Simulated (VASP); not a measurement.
Input of a VASP 6.6.1 run:

File INCAR:

```
PREC     = Accurate       # precision mode
ENCUT    = 520            # plane-wave cutoff, eV
EDIFF    = 1E-7           # SCF threshold, eV
ISMEAR   = -5             # smearing method
SIGMA    = 0.1            # smearing width, eV
LREAL    = False          # projectors in reciprocal space
LASPH    = True           # aspherical terms in the spheres
NELM     = 150            # most SCF steps
ALGO     = Normal         # electronic algorithm
ISIF     = 2              # what is computed and relaxed
LWAVE    = False          # write WAVECAR
LCHARG   = True           # write CHGCAR
LMAXMIX  = 4              # l up to which the mixer works
LDAU     = True           # DFT+U
LDAUTYPE = 2            
LDAUL    = 2 -1 -1 2      # shell
LDAUU    = 3.8 0 0 5.9    # U, eV
LDAUJ    = 0 0 0 0      
LDAUPRINT= 1            
GGA      = PE             # functional
LELF     = True           # ELF
LVHAR    = True         
NBANDS   = 31             # bands
```

KPOINTS

```
Automatic mesh
0
Gamma
  6 6 6
```

POSCAR

```
VB2Ir2F
1.0
    0.0000000000      3.5755120200      0.0000000000
    3.5755120200      0.0000000000      0.0000000000
    1.7877555100      1.7877555100     -4.8105450600
Ir F B V
2 1 2 1
Direct
    0.7500000000      0.2500000000      0.5000000000
    0.2500000000      0.7500000000      0.5000000000
    0.0000000000      0.0000000000      0.0000000000
    0.1450000000      0.1450000000      0.7100000000
    0.8550000000      0.8550000000      0.2900000000
    0.5000000000      0.5000000000      0.0000000000
```

Potentials or basis: VASP PAW PBE potentials, release 64 (Ir, F, B, V_sv).

The run is started by

```bash
$ cat potpaw_PBE.64/Ir/POTCAR potpaw_PBE.64/F/POTCAR potpaw_PBE.64/B/POTCAR potpaw_PBE.64/V_sv/POTCAR > POTCAR
$ mpirun -np 1 vasp_std > vasp.out
```

**Question.** Estimate the largest force.

**Answer.** 3.532 eV/Å.

**Question.** What does it give for the pressure?

**Answer.** 46.7 GPa.

**Question.** Predict the band gap on the k mesh.

**Answer.** Zero (bands 22 and 23 overlap by 1.13 eV).

Stress tensor (GPa, compression positive):
```
55.31  0.00  0.00
 0.00 55.31  0.00
 0.00  0.00 29.42
```

Caveat: the stress differs along the axes, from 29 to 55 GPa; spin-orbit coupling is left out, which moves the levels of the heavy elements; the run has no spin polarisation; U without spin polarisation on a metal has little footing; forces of over 1 eV/Å act on the atoms, so gaps and moduli don't describe the material at rest; tetrahedron occupations give inexact forces and stress in metals.

Timing: the PBE+U single point behind this (6 atoms in its input) took 42 s of wall time on one MPI rank of Intel Xeon 6975P-C (Granite Rapids). The host was shared with other jobs.
